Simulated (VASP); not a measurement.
Wanted: the native input for a VASP 6.6.1 run.

| Quantity | Value |
| --- | --- |
| Task | single point |
| Functional | PBE |
| Dispersion | D3(BJ) |
| Potentials or basis | VASP PAW PBE potentials, release 64 (Ga_d, Se) |
| Cutoff | 520 eV |
| k mesh | 3 × 3 × 3, shifted |
| Occupations | fermi-dirac, width 0.15 eV |
| Spin | no spin polarisation |
| Dipole correction | no |
| Further INCAR settings | ALGO = Normal; EDIFF = 1e-06; NBANDS = 30 |

The structure of Ga3Se lies in POSCAR:

```
Ga3Se
1.0
    4.5725400000      0.0000000000      0.0000000000
   -0.1658900973      4.3717877327      0.0000000000
   -0.2496431507      0.1405439907      4.2916575522
Ga Se
3 1
Direct
    0.0107000000      0.4987000000      0.4914000000
    0.4976000000      0.0011000000      0.4926000000
    0.4931000000      0.5070000000      0.0046000000
    0.0054000000      0.0025000000      0.0128000000
```

One way to write it, as run:

INCAR

```
PREC     = Accurate       # precision mode
ENCUT    = 520            # plane-wave cutoff, eV
EDIFF    = 1E-6           # SCF threshold, eV
ISMEAR   = -1             # smearing method
SIGMA    = 0.15           # smearing width, eV
LREAL    = False          # projectors in reciprocal space
LASPH    = True           # aspherical terms in the spheres
NELM     = 60             # most SCF steps
ALGO     = Normal         # electronic algorithm
ISIF     = 2              # what is computed and relaxed
LWAVE    = False          # write WAVECAR
LCHARG   = False          # write CHGCAR
GGA      = PE             # functional
IVDW     = 12             # dispersion correction
NBANDS   = 30             # bands
```

KPOINTS

```
Automatic mesh
0
Gamma
  3 3 3
  0.5 0.5 0.5
```

Potentials or basis: VASP PAW PBE potentials, release 64 (Ga_d, Se).

Launch:

```sh
$ cat potpaw_PBE.64/Ga_d/POTCAR potpaw_PBE.64/Se/POTCAR > POTCAR
$ mpirun -np 1 vasp_std > vasp.out
```

It gave:

```
Pressure                   : -2.8 GPa
Largest force              : 0.206 eV/Å
Dispersion energy per atom : -0.298 eV
```

Caveat: the k points lie up to 0.49 Å⁻¹ apart; three body term missing; pairwise dispersion overbinds metals, which lowers pressure and volume.

Run time: 25 s on 1 thread of Intel(R) Xeon(R) Platinum 8375C CPU @ 2.90GHz (Ice Lake), with other jobs on the host, peak memory 0.21 GiB.
